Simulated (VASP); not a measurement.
Input of a VASP 6.6.1 run:

The input INCAR:

```
PREC = Accurate ; ENCUT = 520
EDIFF = 1E-7 ; ISMEAR = 0
SIGMA = 0.1 ; LREAL = False
LASPH = True ; NELM = 100
ALGO = Normal ; ISIF = 2
LWAVE = False ; LCHARG = False
GGA = PE ; NBANDS = 31
```

Contents of KPOINTS:

```
regular mesh
0
Gamma
  6 6 4
```

The input POSCAR:

```
LiSnH3
1.0
    5.0389227945      0.0000000000      0.0000000000
   -2.5194613973      4.3638351478      0.0000000000
    0.0000000000      0.0000000000      4.5038248711
Li Sn H
2 2 6
Direct
    0.0000000000      0.0000000000      0.0000000000
    0.0000000000      0.0000000000      0.5000000000
    0.3333333333      0.6666666667      0.7500000000
    0.6666666667      0.3333333333      0.2500000000
    0.8250653756      0.6501307513      0.7500000000
    0.3498692487      0.1749346244      0.7500000000
    0.8250653756      0.1749346244      0.7500000000
    0.1749346244      0.3498692487      0.2500000000
    0.6501307513      0.8250653756      0.2500000000
    0.1749346244      0.8250653756      0.2500000000
```

Potentials or basis: VASP PAW PBE potentials, release 64 (Li_sv, Sn_d, H).

The run is started by

```sh
$ cat potpaw_PBE.64/Li_sv/POTCAR potpaw_PBE.64/Sn_d/POTCAR potpaw_PBE.64/H/POTCAR > POTCAR
$ mpirun -np 1 vasp_std > vasp.out
```

(1) Predict the band gap on the k mesh.

(2) What does it give for the largest force?

## Answers

(1) zero (bands 20 and 21 overlap by 0.51 eV).

(2) 0.025 eV/Å.

Caveat: spin-orbit coupling is left out, which moves the levels of the heavy elements.

Cost: the PBE single point behind this (10 atoms in its input) took 32 s of wall time on one MPI rank of Intel Xeon 6975P-C (Granite Rapids). The host was shared with other jobs.
